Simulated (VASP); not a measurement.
# Rh (Fm-3m) in VASP: single point with PBE

Aim: the single point of Rh with PBE.

Everything below comes from runs of VASP 6.6.1. Logs are shortened: lines on timing, memory, paths and dates and some standing lists are left out, and cuts for length are marked.

## Step 1: The cell of the first run

The structure is cubic, space group Fm-3m (No. 225). The conventional cell has a = 3.830 Å, b = 3.830 Å, c = 3.830 Å, α = 90.00°, β = 90.00°, γ = 90.00°. Within 3.6 Å of Rh (site symmetry m-3m) lie 12 Rh at 2.71 Å.

## Step 2: Single point, PBE

INCAR

```
SYSTEM = Rh
PREC = Accurate
ENCUT = 500
EDIFF = 1E-6
ISMEAR = -1
SIGMA = 0.05
LREAL = .False.
LASPH = .True.
NELM = 120
ALGO = Normal
ISIF = 2
LWAVE = .False.
LCHARG = .False.
GGA = PE
NBANDS = 14
GGA_COMPAT = .False.
```

KPOINTS

```
regular mesh
0
Gamma
  20 20 20
  0 0 0
```

POSCAR

```
Rh
1.0
    0.0000000000      1.9150667621      1.9150667621
    1.9150667621      0.0000000000      1.9150667621
    1.9150667621      1.9150667621      0.0000000000
Rh
1
Direct
    0.0000000000      0.0000000000      0.0000000000
```

Potentials or basis: VASP PAW PBE potentials, release 64 (Rh_pv).

The run is started by

```bash
> cat potpaw_PBE.64/Rh_pv/POTCAR > POTCAR
> mpirun -np 1 vasp_std > vasp.out
```

OUTCAR:

```text
SYSTEM = Rh
   PREC = Accurate
   ENCUT = 500
   EDIFF = 1E-6
   ISMEAR = -1
   LREAL = .False.
   LASPH = .True.
   NELM = 120
   ISIF = 2
   GGA = PE

 ion  position               nearest neighbor table
   1  0.000  0.000  0.000-

  LATTYP: Found a face centered cubic cell.
 ALAT       =     3.8301335242

  Lattice vectors:

 A1 = (   0.0000000000,   1.9150667621,   1.9150667621)
 A2 = (   1.9150667621,   0.0000000000,   1.9150667621)
 A3 = (   1.9150667621,   1.9150667621,   0.0000000000)

Analysis of symmetry for initial positions (statically):
=====================================================================
 Subroutine PRICEL returns:
 Original cell was already a primitive cell.

 Routine SETGRP: Setting up the symmetry group for a
 face centered cubic supercell.

 Subroutine GETGRP returns: Found 48 space group operations
 (whereof 48 operations were pure point group operations)
 out of a pool of 48 trial point group operations.

The static configuration has the point symmetry O_h .

Analysis of symmetry for dynamics (positions and initial velocities):
=====================================================================
 Subroutine PRICEL returns:
 Original cell was already a primitive cell.

 Routine SETGRP: Setting up the symmetry group for a
 face centered cubic supercell.

 Subroutine GETGRP returns: Found 48 space group operations
 (whereof 48 operations were pure point group operations)
 out of a pool of 48 trial point group operations.

The dynamic configuration has the point symmetry O_h .

 Subroutine INISYM returns: Found 48 space group operations
 (whereof 48 operations are pure point group operations),
 and found     1 'primitive' translations

----------------------------------------------------------------------------------------

                                     Primitive cell

  volume of cell :      14.0469

  direct lattice vectors                    reciprocal lattice vectors
     0.000000000  1.915066762  1.915066762    -0.261087504  0.261087504  0.261087504
     1.915066762  0.000000000  1.915066762     0.261087504 -0.261087504  0.261087504
     1.915066762  1.915066762  0.000000000     0.261087504  0.261087504 -0.261087504

  length of vectors
     2.708313388  2.708313388  2.708313388     0.452216821  0.452216821  0.452216821

  position of ions in fractional coordinates (direct lattice)
     0.000000000  0.000000000  0.000000000

  ion indices of the primitive-cell ions
   primitive index   ion index
                 1           1

----------------------------------------------------------------------------------------

 KPOINTS: regular mesh

Automatic generation of k-mesh.
 Grid dimensions read from file:
 generate k-points for:   20   20   20

 Generating k-lattice:

  Cartesian coordinates                     Fractional coordinates (reciprocal lattice)
    -0.013054375  0.013054375  0.013054375     0.050000000  0.000000000  0.000000000
     0.013054375 -0.013054375  0.013054375     0.000000000  0.050000000  0.000000000
     0.013054375  0.013054375 -0.013054375     0.000000000  0.000000000  0.050000000

  Length of vectors
     0.022610841  0.022610841  0.022610841

  Shift w.r.t. Gamma in fractional coordinates (k-lattice)
     0.000000000  0.000000000  0.000000000

 Subroutine IBZKPT returns following result:
 ===========================================

 Found    256 irreducible k-points:

 Following reciprocal coordinates:
            Coordinates               Weight
  0.000000  0.000000  0.000000      1.000000
  0.050000  0.000000  0.000000      8.000000
  0.100000  0.000000  0.000000      8.000000
  0.150000  0.000000  0.000000      8.000000
  0.200000  0.000000  0.000000      8.000000
  0.250000  0.000000  0.000000      8.000000
[... 16 lines left out ...]
 -0.400000  0.050000  0.000000     24.000000
 -0.350000  0.050000  0.000000     24.000000
 [... further k-points ...]
   k-points           NKPTS =    256   k-points in BZ     NKDIM =    256   number of bands    NBANDS=     14
   number of dos      NEDOS =    301   number of ions     NIONS =      1
   total plane-waves  NPLWV =   8000
   dimension x,y,z NGX =    20 NGY =   20 NGZ =   20
   dimension x,y,z NGXF=    40 NGYF=   40 NGZF=   40
   ions per type =               1
   NGX,Y,Z   is equivalent  to a cutoff of  12.28, 12.28, 12.28 a.u.
   NGXF,Y,Z  is equivalent  to a cutoff of  24.55, 24.55, 24.55 a.u.
 SYSTEM =  Rh
   PREC   = accura    normal or accurate (medium, high low for compatibility)
   ISTART =      0    job   : 0-new  1-cont  2-samecut
   ICHARG =      2    charge: 1-file 2-atom 10-const
   ISPIN  =      1    spin polarized calculation?
   LNONCOLLINEAR =      F non collinear calculations
   LSORBIT =      F    spin-orbit coupling
   LASPH  =      T    aspherical Exc in radial PAW
   ENCUT  =  500.0 eV  36.75 Ry    6.06 a.u.   4.94  4.94  4.94*2*pi/ulx,y,z
   NELM   =    120;   NELMIN=  2; NELMDL= -5     # of ELM steps
   EDIFF  = 0.1E-05   stopping-criterion for ELM
   LREAL  =      F    real-space projection
   EDIFFG = 0.1E-04   stopping-criterion for IOM
   NSW    =      0    number of steps for IOM
   IBRION =     -1    ionic relax: 0-MD 1-quasi-New 2-CG
   NFREE  =      0    steps in history (QN), initial steepest desc. (CG)
   ISIF   =      2    stress and relaxation
   ISYM   =      2    0-nonsym 1-usesym 2-fastsym
   POTIM  = 0.5000    time-step for ionic-motion
   TEBEG  =    0.0;   TEEND  =   0.0 temperature during run
   PSTRESS=    0.0 pullay stress
   NELECT =      15.0000    total number of electrons
   NUPDOWN=      -1.0000    fix difference up-down
   EMIN   =  10.00;   EMAX   =-10.00  energy-range for DOS
   EFERMI =   0.00;   METHOD = LEGACY
   ISMEAR =    -1;   SIGMA  =   0.05  broadening in eV -4-tet -1-fermi 0-gaus
   EFERMI_NEDOS =   21; number of points for ismear=-14 and -15
   IALGO  =     38    algorithm
   IMIX   =      4    mixing-type and parameters
     AMIX     =   0.40;   BMIX     =  1.00
     AMIX_MAG =   1.60;   BMIX_MAG =  1.00
  volume/ion in A,a.u.               =      14.05        94.79
  Fermi-wavevector in a.u.,A,eV,Ry     =   1.673316  3.162109 38.096135  2.799987
  Thomas-Fermi vector in A             =   2.758309
   LORBIT       =      0    0 simple, 1 ext, 2 COOP (PROOUT), +10 PAW based schemes
   GGA     = PE    functional components
   LHFCALC =     F    Hartree Fock is set to
   AEXX    =    0.0000 exact exchange contribution
   IVDW    =     0    specifies the selected vdW correction
   LEPSILON=     F    determine dielectric tensor
   LRPA    =     F    only Hartree local field effects (RPA)
 non-spin polarized calculation
  energy-cutoff  :      500.00
  volume of cell :       14.05
 maximum number of plane-waves:       368
   NGX =  9   NGY =  9   NGZ =  9

 number of electron      15.0000003 magnetization

 Free energy of the ion-electron system (eV)
  ---------------------------------------------------
  ext. energy  EPLUGINS =         0.00000000
  ---------------------------------------------------
  free energy    TOTEN  =        -7.26459402 eV

  energy without entropy =       -7.25432402  energy(sigma->0) =       -7.25945902

 E-fermi :  11.5141     XC(G=0): -13.8933

 val. band max:       11.5113048681   @ k =  -0.3000   0.3000   0.1000
 cond. band min:      11.5194257844   @ k =  -0.3500   0.2000   0.0500
 fundamental gap:      0.0081209163
 Fermi energy:        11.5140629374

 k-point     1 :       0.0000    0.0000    0.0000
  band No.  band energies     occupation
      1     -34.8268      2.00000
      2     -34.8268      2.00000
      3     -34.8268      2.00000
      4       3.7129      2.00000
      5       8.5382      2.00000
      6       8.5382      2.00000
      7       8.5382      2.00000
      8      10.5545      2.00000
      9      10.5545      2.00000
     10      27.5226      0.00000
     11      32.1126      0.00000
     12      32.8626      0.00000
     13      32.8626      0.00000
     14      32.8626      0.00000

 k-point     2 :       0.0500    0.0000    0.0000
  band No.  band energies     occupation
      1     -34.8440      2.00000
      2     -34.8292      2.00000
      3     -34.8291      2.00000
      4       3.8120      2.00000
      5       8.4946      2.00000
      6       8.5769      2.00000
      7       8.5769      2.00000
      8      10.5329      2.00000
      9      10.5329      2.00000
     10      27.6639      0.00000
     11      32.1094      0.00000
     12      32.2850      0.00000
     13      33.0048      0.00000
     14      33.0048      0.00000

 k-point     3 :       0.1000    0.0000    0.0000
  band No.  band energies     occupation
      1     -34.8937      2.00000
      2     -34.8359      2.00000
      3     -34.8359      2.00000
      4       4.0995      2.00000
      5       8.3809      2.00000
      6       8.6809      2.00000
      7       8.6809      2.00000
      8      10.4827      2.00000
      9      10.4827      2.00000
     10      28.0490      0.00000
     11      31.0212      0.00000
     12      32.1145      0.00000
     13      33.4194      0.00000
     14      33.4194      0.00000
[... 324 lines left out ...]
 k-point    23 :      -0.4000    0.0500    0.0000
  band No.  band energies     occupation
      1     -35.4573      2.00000
      2     -34.9314      2.00000
      3     -34.9132      2.00000
      4       5.7073      2.00000
      5       8.4888      2.00000
      6       8.5845      2.00000
      7      10.7546      2.00000
      8      11.6935      0.05374
      9      12.5790      0.00000
     10      21.1918      0.00000
     11      27.4340      0.00000
     12      32.1117      0.00000
     13      32.4460      0.00000
     14      33.5014      0.00000

 k-point    24 :      -0.3500    0.0500    0.0000
  band No.  band energies     occupation
      1     -35.3934      2.00000
      2     -34.9241      2.00000
      3     -34.9016      2.00000
      4       5.7747      2.00000
      5       8.5990      2.00000
      6       8.6808      2.00000
      7       9.9695      2.00000
      8      11.3273      1.95338
      9      12.0587      0.00004
     10      22.6902      0.00000
     11      27.8769      0.00000
     12      32.1126      0.00000
     13      33.0074      0.00000
     14      34.6136      0.00000

 [... further k-points ...]

------------------------ aborting loop because EDIFF is reached ----------------------------------------

  FORCE on cell =-STRESS in cart. coord.  units (eV):
  Direction    XX          YY          ZZ          XY          YZ          ZX
  --------------------------------------------------------------------------------------
  -------------------------------------------------------------------------------------
  Total        0.0071398      0.0071398      0.0071398      0.0000000     -0.0000000      0.0000000
  in kB        0.8143528      0.8143528      0.8143528      0.0000000     -0.0000000      0.0000000
  external PRESSURE =       0.8143528 kB  Pullay stress =       0.0000000 kB

 VOLUME and BASIS-vectors are now :
 -----------------------------------------------------------------------------
  energy-cutoff  :      500.00
  volume of cell :       14.05
      direct lattice vectors                 reciprocal lattice vectors
     0.000000000  1.915066762  1.915066762    -0.261087504  0.261087504  0.261087504
     1.915066762  0.000000000  1.915066762     0.261087504 -0.261087504  0.261087504
     1.915066762  1.915066762  0.000000000     0.261087504  0.261087504 -0.261087504

 POSITION                                       TOTAL-FORCE (eV/Angst)
 -----------------------------------------------------------------------------------
      0.00000      0.00000      0.00000        -0.000000      0.000000      0.000000
 -----------------------------------------------------------------------------------
    total drift:                                0.000000     -0.000000      0.000000

  FREE ENERGIE OF THE ION-ELECTRON SYSTEM (eV)
  ---------------------------------------------------
  free  energy   TOTEN  =        -7.2645940229 eV

  energy  without entropy=       -7.2543240226  energy(sigma->0) =       -7.25945902
```

It took 35 s on 1 thread of Intel Xeon (Emerald Rapids), shared host; peak memory 0.16 GiB.

What came out:

* Free energy: -7.2646 eV
* Pressure: 0.1 GPa
* Band gap on the k mesh: zero (an odd number of electrons rules out a gap without spin polarisation)
